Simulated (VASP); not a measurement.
**PtSe2: single point with PBE+D3(BJ)**

PtSe2, a slab with vacuum:

```
Pt Se
1.0
     3.56592    0.00000    0.00000
    -1.78296    3.08818    0.00000
     0.00000    0.00000   23.52926
Pt Se
1 2
Direct
  0.00000 0.00000 0.25531
  0.33333 0.66667 0.31937
  0.33333 0.66667 0.19125
```

* Program: VASP 6.6.1
* Task: single point
* Functional: PBE
* Dispersion: D3(BJ)
* Potentials or basis: VASP PAW PBE potentials, release 64 (Pt, Se)
* Cutoff: 400 eV
* k mesh: 9 × 9 × 1
* Occupations: gaussian, width 0.1 eV
* Spin: no spin polarisation
* Dipole correction: yes
* Further INCAR settings: ALGO = Normal; EDIFF = 1e-06; NBANDS = 18; NELMDL = -8

```json
{"Largest force": "0.034 eV/Å", "Band gap on the k mesh": "zero (bands 11 and 12 overlap by 0.71 eV)", "Dispersion energy per atom": "-0.312 eV"}
```

Forces in eV/Å, atoms in the order of the input:
```
Pt   0.000  0.000  0.000
Se   0.000  0.000  0.034
Se   0.000  0.000 -0.034
```

Levels at points of the mesh, in eV from the Fermi level:
| k point | band 7 | band 8 | band 9 | band 10 | band 11 | band 12 | band 13 | band 14 | band 15 | band 16 |
| --- | --- | --- | --- | --- | --- | --- | --- | --- | --- | --- |
| (0.00, 0.00, 0.00) | -4.28 | -2.65 | -1.75 | 0.68 | 0.68 | 0.90 | 0.90 | 2.86 | 4.36 | 4.41 |

It took 93 s on 1 thread of Intel Xeon 8481C, on a shared host, peak memory 0.28 GiB.

Caveat: spin-orbit coupling is left out, which moves the levels of the heavy elements.
